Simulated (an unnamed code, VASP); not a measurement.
CdBi2O6: VASP beside the unnamed code

File INCAR:

```
ALGO = Normal
EDIFF = 1E-8
ENCUT = 520
GGA = PE
ISIF = 2
ISMEAR = -1
LASPH = True
LCHARG = False
LEFG = True
LREAL = Auto
LWAVE = False
NBANDS = 136
NELM = 100
PREC = Accurate
SIGMA = 0.02
```

Contents of KPOINTS:

```
k-points
0
Gamma
  3 3 5
```

Contents of POSCAR:

```
CdBi2O6
1.0
    9.3641000000      0.0000000000      0.0000000000
   -4.6820500000      8.1095484836      0.0000000000
    0.0000000000      0.0000000000      4.9523000000
Cd Bi O
3 6 18
Direct
    0.6361000000      0.0000000000      0.0000000000
    0.0000000000      0.6361000000      0.0000000000
    0.3639000000      0.3639000000      0.0000000000
    0.0000000000      0.0000000000      0.0000000000
    0.3333333333      0.6666666667      0.5060000000
    0.6666666667      0.3333333333      0.4940000000
    0.3333330000      0.3333330000      0.5000000000
    0.6666670000      0.0000000000      0.5000000000
    0.0000000000      0.6666670000      0.5000000000
    0.0860000000      0.8980000000      0.7410000000
    0.1020000000      0.1880000000      0.7410000000
    0.8120000000      0.9140000000      0.7410000000
    0.8980000000      0.0860000000      0.2590000000
    0.1880000000      0.1020000000      0.2590000000
    0.9140000000      0.8120000000      0.2590000000
    0.4690000000      0.5850000000      0.7510000000
    0.4150000000      0.8840000000      0.7510000000
    0.1160000000      0.5310000000      0.7510000000
    0.5850000000      0.4690000000      0.2490000000
    0.8840000000      0.4150000000      0.2490000000
    0.5310000000      0.1160000000      0.2490000000
    0.2220000000      0.7890000000      0.2850000000
    0.2110000000      0.4330000000      0.2850000000
    0.5670000000      0.7780000000      0.2850000000
    0.7890000000      0.2220000000      0.7150000000
    0.4330000000      0.2110000000      0.7150000000
    0.7780000000      0.5670000000      0.7150000000
```

Input for the unnamed code:

```yaml
crystal:
  lattice:
    - [9.3641, 0.0, 0.0]
    - [-4.68205, 8.1095484836, 0.0]
    - [0.0, 0.0, 4.9523]
  atoms:
    - { symbol: Cd, position: [0.6361, 0.0, 0.0] }
    - { symbol: Cd, position: [0.0, 0.6361, 0.0] }
    - { symbol: Cd, position: [0.3639, 0.3639, 0.0] }
    - { symbol: Bi, position: [0.0, 0.0, 0.0] }
    - { symbol: Bi, position: [0.3333333333, 0.6666666667, 0.506] }
    - { symbol: Bi, position: [0.6666666667, 0.3333333333, 0.494] }
    - { symbol: Bi, position: [0.333333, 0.333333, 0.5] }
    - { symbol: Bi, position: [0.666667, 0.0, 0.5] }
    - { symbol: Bi, position: [0.0, 0.666667, 0.5] }
    - { symbol: O, position: [0.086, 0.898, 0.741] }
    - { symbol: O, position: [0.102, 0.188, 0.741] }
    - { symbol: O, position: [0.812, 0.914, 0.741] }
    - { symbol: O, position: [0.898, 0.086, 0.259] }
    - { symbol: O, position: [0.188, 0.102, 0.259] }
    - { symbol: O, position: [0.914, 0.812, 0.259] }
    - { symbol: O, position: [0.469, 0.585, 0.751] }
    - { symbol: O, position: [0.415, 0.884, 0.751] }
    - { symbol: O, position: [0.116, 0.531, 0.751] }
    - { symbol: O, position: [0.585, 0.469, 0.249] }
    - { symbol: O, position: [0.884, 0.415, 0.249] }
    - { symbol: O, position: [0.531, 0.116, 0.249] }
    - { symbol: O, position: [0.222, 0.789, 0.285] }
    - { symbol: O, position: [0.211, 0.433, 0.285] }
    - { symbol: O, position: [0.567, 0.778, 0.285] }
    - { symbol: O, position: [0.789, 0.222, 0.715] }
    - { symbol: O, position: [0.433, 0.211, 0.715] }
    - { symbol: O, position: [0.778, 0.567, 0.715] }
kpoints:
  mp_grid: { grid: [3, 3, 5] }
scf:
  occupations: { method: fermi_dirac, width: 0.02 }
hamiltonian:
  xc: pbe
  pseudopotentials: { kind: paw }
output:
  forces: true
  stress: true
  populations: true
  efg:
    quadrupole_moments_barn: { Bi: -0.516, O: -0.02558 }
    contact_densities: true
  write_density: true
  write_potential: true
  elf: true
  volumetric_format: npy
```

Alike in both runs: task electric field gradients; functional PBE; k mesh 3 × 3 × 5; occupations fermi-dirac, width 0.02 eV; no spin polarisation.

|  | VASP | unnamed code |
| --- | --- | --- |
| version | VASP 6.6.1 | unnamed code |
| potentials or method | VASP PAW PBE potentials, release 64 (Cd, Bi_d, O) | plane-wave PAW, scalar-relativistic |
| plane-wave cutoff (eV) | 520 | 420 |
| valence electrons in the cell | 234 | 258 |

The unnamed code gave:

- pressure (GPa): 16.2
- traceless stress, the component that is largest in VASP (GPa): 21.30
- rms of the force components (eV/Å): 1.387
- size of Vzz on the site where it differs most (V/Å²): 287.4

**Question.** Estimate VASP's values.

**Answer.** Pressure (GPa): 17.1; traceless stress, the component that is largest in VASP (GPa): 21.66; rms of the force components (eV/Å): 1.381; size of Vzz on the site where it differs most (V/Å²): 329.6.

Atom by atom the forces differ by 0.045 eV/Å (rms over components). One of these differences is far larger than is usual between the two programs; its cause wasn't traced. VASP's potentials hold 234 valence electrons a cell and the unnamed code's 258, so a difference there can come from the potentials and not from the codes.

Neither program's run includes spin-orbit coupling.

Time and hardware:

- unnamed code: 155 s of wall time on 1 thread of an Arm Neoverse V2, started by `dft run input.yaml --threads 1 --pin off --max-ram 3072MiB --backend cpu --events-out ev --progress --plain --runs-dir out`.

Each time is that of a single run on a shared host, so it is rough. A run may also have computed things that aren't shown. The unnamed code was a development build.
